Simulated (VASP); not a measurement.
Rb:

```
Rb
1.0
     2.80000    2.80000    2.80000
    -2.80000    2.80000    2.80000
    -2.80000   -2.80000    2.80000
Rb
1
Direct
  0.00000 0.00000 0.00000
```

| Quantity | Value |
| --- | --- |
| Program | VASP 6.6.1 |
| Task | relaxation of cell and atoms |
| Functional | r2SCAN |
| Potentials or basis | VASP PAW PBE potentials, release 64 (Rb_sv) |
| Cutoff | 600 eV |
| k mesh | 7 × 7 × 7 |
| Occupations | methfessel-paxton, width 0.1 eV |
| Spin | no spin polarisation |

At the start: pressure 0.2 GPa; volume 87.81 Å³/atom.

Question: How do energy, volume and symmetry change on relaxing?

Answer: Over 3 steps the energy falls by 4.5 meV/atom and the volume is 94.20 Å³/atom (+7.3 %); space group Im-3m (No. 229, to 0.1 Å) before and after.

Step by step:
```
step  energy change (eV)  largest force (eV/Å)  pressure (GPa)  volume (Å³)
   1              0.0000                0.0000            0.23        87.81
   2             -0.0020                0.0000            0.17        89.40
   3             -0.0045                0.0000            0.01        94.20
```

Final structure:
```xyz
1
Lattice="2.8664 2.8664 2.8664 -2.8664 2.8664 2.8664 -2.8664 -2.8664 2.8664" Properties=species:S:1:pos:R:3 pbc="T T T"
Rb    0.0000    0.0000    0.0000
```

Caveat: the PAW data sets were made with another functional, which shifts forces and pressure a little.

Run time: the r2SCAN cell relaxation behind this took 4.8 min of wall time on one MPI rank of AMD EPYC 7R43 (Zen 3). The command was `mpirun -np 1 vasp_std > vasp.out`. The host was shared, so the time is rough.
